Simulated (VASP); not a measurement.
Set up this calculation in VASP 6.6.1, as the native input.

```yaml
Task: single point
Functional: r2SCAN
Potentials_or_basis: VASP PAW PBE potentials, release 64 (Pb_d, F)
Cutoff: 520 eV
k_mesh: 8 × 8 × 8
Occupations: gaussian, width 0.05 eV
Spin: no spin polarisation
Dipole_correction: no
Further_INCAR_settings: ALGO = Normal; EDIFF = 1e-06; NBANDS = 21
```

Crystal: PbF2.

```
Pb F
1.0
     0.00000    2.98099    2.98099
     2.96985    0.01114    2.96985
     2.96985    2.96985    0.01114
Pb F
1 2
Direct
  0.00000 0.00000 0.00000
  0.25000 0.25000 0.25000
  0.75000 0.75000 0.75000
```

This cell differs from its parent crystal: strain +0.0075 x Voigt [0, 0, 0, 1, 0, 0].

One way to write it, as run:

POSCAR

```
PbF2
1.0
    0.0000000000      2.9809869375      2.9809869375
    2.9698500000      0.0111369375      2.9698500000
    2.9698500000      2.9698500000      0.0111369375
Pb F
1 2
Direct
    0.0000000000      0.0000000000      0.0000000000
    0.2500000000      0.2500000000      0.2500000000
    0.7500000000      0.7500000000      0.7500000000
```

INCAR.step1

```
ALGO     = Normal         # electronic algorithm
EDIFF    = 1E-4           # SCF threshold, eV
ENCUT    = 520            # plane-wave cutoff, eV
GGA      = PE             # functional
ISMEAR   = 0              # smearing method
LASPH    = T              # aspherical terms in the spheres
LCHARG   = F              # write CHGCAR
LREAL    = F              # projectors in reciprocal space
LWAVE    = T              # write WAVECAR
NBANDS   = 21             # bands
NELM     = 100            # most SCF steps
PREC     = Accurate       # precision mode
SIGMA    = 0.05           # smearing width, eV
```

INCAR.step2

```
ALGO     = Normal         # electronic algorithm
EDIFF    = 1E-6           # SCF threshold, eV
ENCUT    = 520            # plane-wave cutoff, eV
ISIF     = 2              # what is computed and relaxed
ISMEAR   = 0              # smearing method
ISTART   = 1            
LASPH    = T              # aspherical terms in the spheres
LCHARG   = T              # write CHGCAR
LELF     = T              # ELF
LMIXTAU  = T            
LREAL    = F              # projectors in reciprocal space
LVHAR    = T            
LWAVE    = F              # write WAVECAR
METAGGA  = R2SCAN         # meta-GGA
NBANDS   = 21             # bands
NELM     = 100            # most SCF steps
PREC     = Accurate       # precision mode
SIGMA    = 0.05           # smearing width, eV
```

KPOINTS

```
k-points
0
Gamma
  8 8 8
```

Potentials or basis: VASP PAW PBE potentials, release 64 (Pb_d, F).

The run is started by

```bash
$ cat potpaw_PBE.64/Pb_d/POTCAR potpaw_PBE.64/F/POTCAR > POTCAR
$ cp INCAR.step1 INCAR
$ mpirun -np 1 vasp_std > vasp.out
$ cp INCAR.step2 INCAR
$ mpirun -np 1 vasp_std > vasp.out
```

It gave:

```
Pressure               : -0.8 GPa
Largest force          : 0.020 eV/Å
Band gap on the k mesh : 4.93 eV (least direct gap 5.08 eV)
```

Caveat: the cell differs from its parent crystal (strain +0.0075 x Voigt [0, 0, 0, 1, 0, 0]); the PAW data sets were made with another functional, which shifts forces and pressure a little; spin-orbit coupling is left out, which moves the levels of the heavy elements.

It took 3.2 min on 1 thread of Intel Xeon 8481C, on a shared host, peak memory 0.25 GiB.
